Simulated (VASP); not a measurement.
# Ga16As16H (a cell with a defect) in VASP: single point with PBE

Aim: the single point of Ga16As16H (a cell with a defect) with PBE.

Program: VASP 6.6.1. These are calculated values, not measurements. Logs are shortened: lines on timing, memory, paths and dates and some standing lists are left out, and cuts for length are marked.

## Step 1: The cell of the first run

The cell holds a defect, 33 atoms: a = 9.812 Å, b = 9.812 Å, c = 9.812 Å, α = 109.47°, β = 109.47°, γ = 109.47°.

## Step 2: Single point, PBE

INCAR

```
SYSTEM = Ga16As16H
  ALGO = Normal
  EDIFF = 1E-6
  ENCUT = 400
  GGA = PE
  GGA_COMPAT = .False.
  ISIF = 2
  ISMEAR = -1
  LASPH = .True.
  LCHARG = .True.
  LELF = .True.
  LREAL = Auto
  LVHAR = .True.
  LWAVE = .False.
  NBANDS = 166
  NELECT = 290.0
  NELM = 120
  PREC = Accurate
  SIGMA = 0.01
```

KPOINTS

```
Automatic mesh
0
Gamma
  2 2 2
  0.5 0.5 0.5
```

POSCAR

```
Ga16As16H
1.0
   -5.6649742000      5.6649742000     -5.6649742000
    5.6649742000      5.6649742000      5.6649742000
    5.6649742000     -5.6649742000     -5.6649742000
Ga As H
16 16 1
Direct
    0.0025927900      0.0019697500      0.0045867500
   -0.0023316100      0.2473028700      0.7458351000
    0.0005857800      0.5009923800      0.5034882900
    0.0055890500      0.7512080400      0.2497435000
    0.2480805000     -0.0028234100      0.7459287400
    0.2628151700      0.2622047700      0.5113194400
    0.2538153100      0.5009799200      0.2499293100
    0.2513405900      0.7545041900     -0.0006454700
    0.5016193800     -0.0000779400      0.5035554400
    0.5016292300      0.2525721700      0.2499997700
    0.5015414100      0.5008559000      0.0740190900
    0.5016274900      0.7395987800      0.7501386400
    0.7520452800      0.0047641300      0.2496984500
    0.7552508500      0.2507951200     -0.0004976400
    0.7402894400      0.5009797000      0.7500617400
    0.7496765200      0.7489585000      0.4978244300
    0.0011899700      0.0005041400      0.7531184800
    0.0036592800      0.2513379000      0.4995069400
    0.0021793100      0.5009491900      0.2535314200
   -0.0004015400      0.7492352000     -0.0025810400
    0.2520085000      0.0030594000      0.4995222100
    0.2519428800      0.2511709900      0.2535394800
    0.2391180100      0.5009154100     -0.0042457500
    0.2533570000      0.7506354400      0.7491026900
    0.5017071300      0.0011381000      0.2535224600
    0.5016341700      0.2384901600     -0.0039682300
    0.5015292200      0.5008371800      0.7773043500
    0.5017081500      0.7507259200      0.5034045600
    0.7498710900     -0.0010546800     -0.0026162200
    0.7512125600      0.2526801900      0.7491352900
    0.7513162500      0.5009020100      0.5032431900
    0.7640678700      0.7632943700      0.2581394600
    0.5017243400      0.5014010700      0.2456199500
```

Potentials or basis: VASP PAW PBE potentials, release 64 (Ga_d, As, H).

Run with:

```bash
$ cat potpaw_PBE.64/Ga_d/POTCAR potpaw_PBE.64/As/POTCAR potpaw_PBE.64/H/POTCAR > POTCAR
$ mpirun -np 1 vasp_std > vasp.out
```

OUTCAR:

```text
SYSTEM = Ga16As16H
   EDIFF = 1E-6
   ENCUT = 400
   GGA = PE
   ISIF = 2
   ISMEAR = -1
   LASPH = .True.
   LREAL = Auto
   NELECT = 290.0
   NELM = 120
   PREC = Accurate

 ion  position               nearest neighbor table
   1  0.003  0.002  0.005-  22 2.44  29 2.45  20 2.45  17 2.46
   2  0.998  0.247  0.746-  23 2.44  30 2.45  18 2.45  17 2.46
   3  0.001  0.501  0.503-  31 2.44  24 2.45  18 2.45  19 2.46
   4  0.006  0.751  0.250-  32 2.44  21 2.45  20 2.45  19 2.46
   5  0.248  0.997  0.746-  26 2.44  24 2.45  21 2.45  17 2.46
   6  0.263  0.262  0.511-  27 2.44  22 2.46  18 2.47  21 2.47
   7  0.254  0.501  0.250-  23 2.45  28 2.46  22 2.46  19 2.48
   8  0.251  0.755  0.999-  23 2.44  20 2.45  24 2.45  25 2.46
   9  0.502  1.000  0.504-  28 2.44  30 2.45  21 2.45  25 2.46
  10  0.502  0.253  0.250-  26 2.45  22 2.46  31 2.46  25 2.48
  11  0.502  0.501  0.074-  33 1.68  26 2.43  23 2.43  32 2.43  27 2.91
  12  0.502  0.740  0.750-  27 2.44  28 2.46  24 2.47  29 2.47
  13  0.752  0.005  0.250-  32 2.44  18 2.45  29 2.45  25 2.46
  14  0.755  0.251  1.000-  26 2.44  29 2.45  30 2.45  19 2.46
  15  0.740  0.501  0.750-  27 2.44  31 2.46  30 2.47  20 2.47
  16  0.750  0.749  0.498-  32 2.45  31 2.46  28 2.46  17 2.48
  17  0.001  0.001  0.753-   5 2.46   2 2.46   1 2.46  16 2.48
[... 13 lines left out ...]
  31  0.751  0.501  0.503-   3 2.44  16 2.46  10 2.46  15 2.46
  32  0.764  0.763  0.258-  11 2.43  13 2.44   4 2.44  16 2.45
  33  0.502  0.501  0.246-  11 1.68

  LATTYP: Found a body centered cubic cell.
 ALAT       =    11.3299484000

  Lattice vectors:

 A1 = (  -5.6649742000,   5.6649742000,  -5.6649742000)
 A2 = (   5.6649742000,   5.6649742000,   5.6649742000)
 A3 = (   5.6649742000,  -5.6649742000,  -5.6649742000)

Analysis of symmetry for initial positions (statically):
=====================================================================
 Subroutine PRICEL returns:
 Original cell was already a primitive cell.

 Routine SETGRP: Setting up the symmetry group for a
 body centered cubic supercell.

 Subroutine GETGRP returns: Found  1 space group operations
 (whereof  1 operations were pure point group operations)
 out of a pool of 48 trial point group operations.

The static configuration has the point symmetry C_1 .

Analysis of symmetry for dynamics (positions and initial velocities):
=====================================================================
 Subroutine PRICEL returns:
 Original cell was already a primitive cell.

 Routine SETGRP: Setting up the symmetry group for a
 body centered cubic supercell.

 Subroutine GETGRP returns: Found  1 space group operations
 (whereof  1 operations were pure point group operations)
 out of a pool of 48 trial point group operations.

The dynamic configuration has the point symmetry C_1 .

 Subroutine INISYM returns: Found  1 space group operations
 (whereof  1 operations are pure point group operations),
 and found     1 'primitive' translations

----------------------------------------------------------------------------------------

                                     Primitive cell

  volume of cell :     727.1999

  direct lattice vectors                    reciprocal lattice vectors
    -5.664974200  5.664974200 -5.664974200     0.000000000  0.088261655 -0.088261655
     5.664974200  5.664974200  5.664974200     0.088261655  0.088261655  0.000000000
     5.664974200 -5.664974200 -5.664974200     0.088261655  0.000000000 -0.088261655

  length of vectors
     9.812023138  9.812023138  9.812023138     0.124820830  0.124820830  0.124820830

  position of ions in fractional coordinates (direct lattice)
     0.002592790  0.001969750  0.004586750
     0.997668390  0.247302870  0.745835100
     0.000585780  0.500992380  0.503488290
     0.005589050  0.751208040  0.249743500
     0.248080500  0.997176590  0.745928740
     0.262815170  0.262204770  0.511319440
[... 25 lines left out ...]
     0.764067870  0.763294370  0.258139460
     0.501724340  0.501401070  0.245619950

  ion indices of the primitive-cell ions
   primitive index   ion index
                 1           1
                 2           2
                 3           3
                 4           4
                 5           5
                 6           6
[... 25 lines left out ...]
                32          32
                33          33

----------------------------------------------------------------------------------------

 KPOINTS: Automatic mesh

Automatic generation of k-mesh.
 Grid dimensions read from file:
 generate k-points for:    2    2    2

 Generating k-lattice:

  Cartesian coordinates                     Fractional coordinates (reciprocal lattice)
     0.000000000  0.044130828 -0.044130828     0.500000000  0.000000000  0.000000000
     0.044130828  0.044130828  0.000000000     0.000000000  0.500000000  0.000000000
     0.044130828  0.000000000 -0.044130828     0.000000000  0.000000000  0.500000000

  Length of vectors
     0.062410415  0.062410415  0.062410415

  Shift w.r.t. Gamma in fractional coordinates (k-lattice)
     0.500000000  0.500000000  0.500000000

 Subroutine IBZKPT returns following result:
 ===========================================

 Found      4 irreducible k-points:

 Following reciprocal coordinates:
            Coordinates               Weight
  0.250000  0.250000  0.250000      2.000000
 -0.250000  0.250000  0.250000      2.000000
  0.250000 -0.250000  0.250000      2.000000
  0.250000  0.250000 -0.250000      2.000000
   k-points           NKPTS =      4   k-points in BZ     NKDIM =      4   number of bands    NBANDS=    166
   number of dos      NEDOS =    301   number of ions     NIONS =     33
   total plane-waves  NPLWV = 262144
   dimension x,y,z NGX =    64 NGY =   64 NGZ =   64
   dimension x,y,z NGXF=   128 NGYF=  128 NGZF=  128
   ions per type =              16  16   1
   NGX,Y,Z   is equivalent  to a cutoff of  10.84, 10.84, 10.84 a.u.
   NGXF,Y,Z  is equivalent  to a cutoff of  21.69, 21.69, 21.69 a.u.
 SYSTEM =  Ga16As16H
   PREC   = accura    normal or accurate (medium, high low for compatibility)
   ISTART =      0    job   : 0-new  1-cont  2-samecut
   ICHARG =      2    charge: 1-file 2-atom 10-const
   ISPIN  =      1    spin polarized calculation?
   LNONCOLLINEAR =      F non collinear calculations
   LSORBIT =      F    spin-orbit coupling
   LASPH  =      T    aspherical Exc in radial PAW
   ENCUT  =  400.0 eV  29.40 Ry    5.42 a.u.  16.00 16.00 16.00*2*pi/ulx,y,z
   NELM   =    120;   NELMIN=  2; NELMDL= -5     # of ELM steps
   EDIFF  = 0.1E-05   stopping-criterion for ELM
   LREAL  =      T    real-space projection
   EDIFFG = 0.1E-04   stopping-criterion for IOM
   NSW    =      0    number of steps for IOM
   IBRION =     -1    ionic relax: 0-MD 1-quasi-New 2-CG
   NFREE  =      0    steps in history (QN), initial steepest desc. (CG)
   ISIF   =      2    stress and relaxation
   ISYM   =      2    0-nonsym 1-usesym 2-fastsym
   POTIM  = 0.5000    time-step for ionic-motion
   TEBEG  =    0.0;   TEEND  =   0.0 temperature during run
   PSTRESS=    0.0 pullay stress
   NELECT =     290.0000    total number of electrons
   NUPDOWN=      -1.0000    fix difference up-down
   EMIN   =  10.00;   EMAX   =-10.00  energy-range for DOS
   EFERMI =   0.00;   METHOD = LEGACY
   ISMEAR =    -1;   SIGMA  =   0.01  broadening in eV -4-tet -1-fermi 0-gaus
   EFERMI_NEDOS =   21; number of points for ismear=-14 and -15
   IALGO  =     38    algorithm
   IMIX   =      4    mixing-type and parameters
     AMIX     =   0.40;   BMIX     =  1.00
     AMIX_MAG =   1.60;   BMIX_MAG =  1.00
  volume/ion in A,a.u.               =      22.04       148.71
  Fermi-wavevector in a.u.,A,eV,Ry     =   1.205007  2.277133 19.756228  1.452042
  Thomas-Fermi vector in A             =   2.340716
   LORBIT       =      0    0 simple, 1 ext, 2 COOP (PROOUT), +10 PAW based schemes
   GGA     = PE    functional components
   LHFCALC =     F    Hartree Fock is set to
   AEXX    =    0.0000 exact exchange contribution
   IVDW    =     0    specifies the selected vdW correction
   LEPSILON=     F    determine dielectric tensor
   LRPA    =     F    only Hartree local field effects (RPA)
 non-spin polarized calculation
  energy-cutoff  :      400.00
  volume of cell :      727.20
 maximum number of plane-waves:     13258
   NGX = 31   NGY = 31   NGZ = 31

 number of electron     289.9999998 magnetization

 Free energy of the ion-electron system (eV)
  ---------------------------------------------------
  ext. energy  EPLUGINS =         0.00000000
  ---------------------------------------------------
  free energy    TOTEN  =      -129.63379962 eV

  energy without entropy =     -129.63379962  energy(sigma->0) =     -129.63379962

 E-fermi :   3.8229     XC(G=0):  -9.6222

 val. band max:        3.5628068376   @ k =  -0.2500   0.2500   0.2500
 cond. band min:       5.2725555337   @ k =   0.2500   0.2500   0.2500
 fundamental gap:      1.7097486961
 Fermi energy:         3.8229091527

 k-point     1 :       0.2500    0.2500    0.2500
  band No.  band energies     occupation
      1     -11.0419      2.00000
      2     -11.0417      2.00000
      3     -11.0401      2.00000
      4     -11.0373      2.00000
      5     -11.0366      2.00000
      6     -11.0365      2.00000
[... 149 lines left out ...]
    156       6.0501      0.00000
    157       6.0505      0.00000

 k-point     2 :      -0.2500    0.2500    0.2500
  band No.  band energies     occupation
      1     -11.0470      2.00000
      2     -11.0452      2.00000
      3     -11.0408      2.00000
      4     -11.0357      2.00000
      5     -11.0350      2.00000
      6     -11.0321      2.00000
[... 149 lines left out ...]
    156       6.6789      0.00000
    157       6.8406      0.00000

 k-point     3 :       0.2500   -0.2500    0.2500
  band No.  band energies     occupation
      1     -11.0470      2.00000
      2     -11.0453      2.00000
      3     -11.0408      2.00000
      4     -11.0358      2.00000
      5     -11.0349      2.00000
      6     -11.0322      2.00000
[... 149 lines left out ...]
    156       6.6798      0.00000
    157       6.8405      0.00000

 k-point     4 :       0.2500    0.2500   -0.2500
  band No.  band energies     occupation
      1     -11.0469      2.00000
      2     -11.0453      2.00000
      3     -11.0407      2.00000
      4     -11.0359      2.00000
      5     -11.0349      2.00000
      6     -11.0323      2.00000
[... 149 lines left out ...]
    156       6.6796      0.00000
    157       6.8394      0.00000
 [bands above 157 left out]

------------------------ aborting loop because EDIFF is reached ----------------------------------------

  FORCE on cell =-STRESS in cart. coord.  units (eV):
  Direction    XX          YY          ZZ          XY          YZ          ZX
  --------------------------------------------------------------------------------------
  -------------------------------------------------------------------------------------
  Total       22.8931354     22.9388823     22.8896500      0.4367313     -0.4190796      0.4426691
  in kB       50.4384880     50.5392783     50.4308089      0.9622127     -0.9233223      0.9752950
  external PRESSURE =      50.4695251 kB  Pullay stress =       0.0000000 kB

 VOLUME and BASIS-vectors are now :
 -----------------------------------------------------------------------------
  energy-cutoff  :      400.00
  volume of cell :      727.20
      direct lattice vectors                 reciprocal lattice vectors
    -5.664974200  5.664974200 -5.664974200     0.000000000  0.088261655 -0.088261655
     5.664974200  5.664974200  5.664974200     0.088261655  0.088261655  0.000000000
     5.664974200 -5.664974200 -5.664974200     0.088261655  0.000000000 -0.088261655

 POSITION                                       TOTAL-FORCE (eV/Angst)
 -----------------------------------------------------------------------------------
      0.02245     -0.00014     -0.02951         0.005610      0.014653     -0.007931
     -0.02566      2.82759     -8.47594        -0.000215      0.006065     -0.008952
      5.68704     -0.01082     -0.01746         0.007517     -0.010770      0.013803
      5.63870      2.87245      2.80912        -0.000041     -0.009831      0.008790
      8.46928      2.82868      0.01794         0.008742      0.005608      0.001481
      2.89315      0.07761     -2.90007        -0.009150      0.020827      0.009755
[... 25 lines left out ...]
      1.45797      7.19011     -1.46674        -0.029730      0.087272      0.024633
      1.38960      4.29125     -1.39326        -0.023602      0.016401      0.021391
 -----------------------------------------------------------------------------------
    total drift:                               -0.018746      0.047326     -0.013446

  FREE ENERGIE OF THE ION-ELECTRON SYSTEM (eV)
  ---------------------------------------------------
  free  energy   TOTEN  =      -129.6337996212 eV

  energy  without entropy=     -129.6337996212  energy(sigma->0) =     -129.63379962
```

Wall time 25 min (1 thread of Intel Xeon 8259CL, shared host); peak memory 0.69 GiB.

What came out:

- Free energy: -129.6338 eV
- Largest force: 0.102 eV/Å

Forces on the atoms (eV/Å):
```
Ga   0.006  0.015 -0.008
Ga   0.000  0.006 -0.009
Ga   0.008 -0.011  0.014
Ga   0.000 -0.010  0.009
Ga   0.009  0.006  0.001
Ga  -0.009  0.021  0.010
Ga   0.035 -0.036  0.030
Ga  -0.006 -0.002 -0.008
Ga  -0.014 -0.012 -0.009
Ga  -0.025 -0.032 -0.031
Ga  -0.013  0.016  0.016
Ga  -0.019  0.010  0.012
Ga  -0.005 -0.009  0.003
Ga   0.010 -0.002  0.009
Ga  -0.010  0.009  0.018
Ga   0.035  0.025 -0.032
As   0.005  0.003 -0.008
As   0.004  0.006 -0.020
As   0.007 -0.004 -0.003
As   0.001 -0.024  0.003
As   0.018  0.004  0.003
As   0.012 -0.046 -0.015
As  -0.030  0.029  0.083
As  -0.002  0.001 -0.018
As  -0.001 -0.004 -0.008
As  -0.087  0.034  0.031
As   0.059 -0.057 -0.060
As   0.046 -0.010 -0.014
As  -0.007 -0.026 -0.004
As   0.018  0.007  0.005
As   0.010 -0.010 -0.046
As  -0.030  0.087  0.025
H   -0.024  0.016  0.021
```

Levels at points of the mesh, in eV from the Fermi level:
```
           k point  band 142  band 143  band 144  band 145  band 146  band 147  band 148  band 149
(0.25, 0.25, 0.25)     -0.61     -0.56     -0.56     -0.29      1.45      1.45      1.47      1.66
```

Caveat: the cell carries a net charge on a neutralising background, which shifts energy and pressure; the cell is charged against a uniform background, so pressure and absolute levels hang on convention.
